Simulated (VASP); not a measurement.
Here is a VASP 6.6.1 calculation.

The input INCAR:

```
SYSTEM = PbO2
  ALGO = Normal
  EDIFF = 1E-6
  ENCUT = 600
  GGA = PS
  GGA_COMPAT = .False.
  ISIF = 2
  ISMEAR = 0
  LASPH = .True.
  LCHARG = .False.
  LREAL = .False.
  LWAVE = .False.
  NBANDS = 20
  NELM = 120
  PREC = Accurate
  SIGMA = 0.1
```

KPOINTS

```
k-points
0
Gamma
  6 6 6
  0 0 0
```

POSCAR

```
PbO2
1.0
    0.0000000000      2.5700000000      2.5700000000
    2.5700000000      0.0000000000      2.5700000000
    2.5700000000      2.5700000000      0.0000000000
Pb O
1 2
Direct
    0.0000000000      0.0000000000      0.0000000000
    0.2500000000      0.2500000000      0.2500000000
    0.7500000000      0.7500000000      0.7500000000
```

Potentials or basis: VASP PAW PBE potentials, release 64 (Pb_d, O).

Run with:

```console
$ cat potpaw_PBE.64/Pb_d/POTCAR potpaw_PBE.64/O/POTCAR > POTCAR
$ mpirun -np 1 vasp_std > vasp.out
```

(1) What does it give for the band gap on the k mesh?

(2) Estimate the pressure.

Answers

(1) zero (bands 13 and 14 overlap by 1.55 eV).

(2) 22.0 GPa.

Caveat: the cell stands under pressure; the PAW data sets were made with another functional, which shifts forces and pressure a little; spin-orbit coupling is left out, which moves the levels of the heavy elements.

The PBEsol single point behind this (3 atoms in its input) took 31 s (wall time) on one MPI rank of Intel Xeon (Emerald Rapids). The host was shared with other jobs, which can slow a run.
